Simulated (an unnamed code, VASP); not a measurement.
Sn2Sb3Te: VASP beside the unnamed code

The input INCAR:

```
PREC = Accurate
ENCUT = 600
EDIFF = 1E-6
ISMEAR = 0
SIGMA = 0.2
LREAL = False
LASPH = True
NELM = 60
ALGO = Normal
ISIF = 3
LWAVE = False
LCHARG = False
GGA = PE
IBRION = 2
NSW = 36
EDIFFG = -0.08
```

KPOINTS

```
regular mesh
0
Gamma
  4 4 2
```

The input POSCAR:

```
Sn2Sb3Te
1.0
    4.3300000000      0.0000000000      0.0000000000
   -2.1650000000      3.7498900000      0.0000000000
    0.0000000000      0.0000000000     10.6000000000
Sn Sb Te
2 3 1
Direct
    0.3333333300      0.6666666700      0.1650000000
    0.6666666700      0.3333333300      0.8350000000
    0.3333333300      0.6666666700      0.6600000000
    0.0000000000      0.0000000000      0.5000000000
    0.6666666700      0.3333333300      0.3400000000
    0.0000000000      0.0000000000      0.0000000000
```

Input for the unnamed code:

```yaml
crystal:
  lattice:
    - [4.33, 0.0, 0.0]
    - [-2.165, 3.74989, 0.0]
    - [0.0, 0.0, 10.6]
  atoms:
    - { symbol: Sn, position: [0.33333333, 0.66666667, 0.165] }
    - { symbol: Sn, position: [0.66666667, 0.33333333, 0.835] }
    - { symbol: Sb, position: [0.33333333, 0.66666667, 0.66] }
    - { symbol: Sb, position: [0.0, 0.0, 0.5] }
    - { symbol: Sb, position: [0.66666667, 0.33333333, 0.34] }
    - { symbol: Te, position: [0.0, 0.0, 0.0] }
basis:
  ecutwfc: 420
kpoints:
  mp_grid: { grid: [4, 4, 2] }
hamiltonian:
  xc: pbe
scf:
  occupations: { method: gaussian, width: 0.2 }
  lower_state_search: "off"
output:
  forces: true
  stress: true
  eigenvalues: true
relax:
  adjacent_minimum: "off"
  f_tol: 0.08
  max_steps: 16
  cell: { stress_tol: 0.8 }
```

Alike in both runs: task relaxation of cell and atoms; functional PBE; k mesh 4 × 4 × 2; occupations gaussian, width 0.2 eV; no spin polarisation.

|  | VASP | unnamed code |
| --- | --- | --- |
| version | VASP 6.6.1 | unnamed code |
| potentials or method | VASP PAW PBE potentials, release 64 (Sn_d, Sb, Te) | scalar-relativistic, plane waves, PAW |
| plane-wave cutoff (eV) | 600 | 420 |
| valence electrons in the cell | 49 | 89 |

|  | VASP | unnamed code | unnamed code less VASP |
| --- | --- | --- | --- |
| gap on the k mesh at the Fermi level, each at its own relaxed structure (eV) | none | none | - |
| relaxed volume (Å³/atom) | 30.44 | 30.79 | +0.355 |
| relaxed length of the cell vector where the two differ most in proportion (Å) | 4.428 | 4.450 | +0.0214 |

A gap of «none» marks a metal or a gap that the smearing closes. VASP's potentials hold 49 valence electrons a cell and the unnamed code's 89, so a difference there can come from the potentials and not from the codes.

The k mesh is coarse, so the values compare programs but aren't converged. Spin-orbit coupling is off throughout.

Wall times: PBE cell relaxation in the unnamed code, 21 s on one thread. They ran on Intel Xeon Platinum 8259CL (Skylake/Cascade Lake). The hosts were shared, and the unnamed code was a development build.
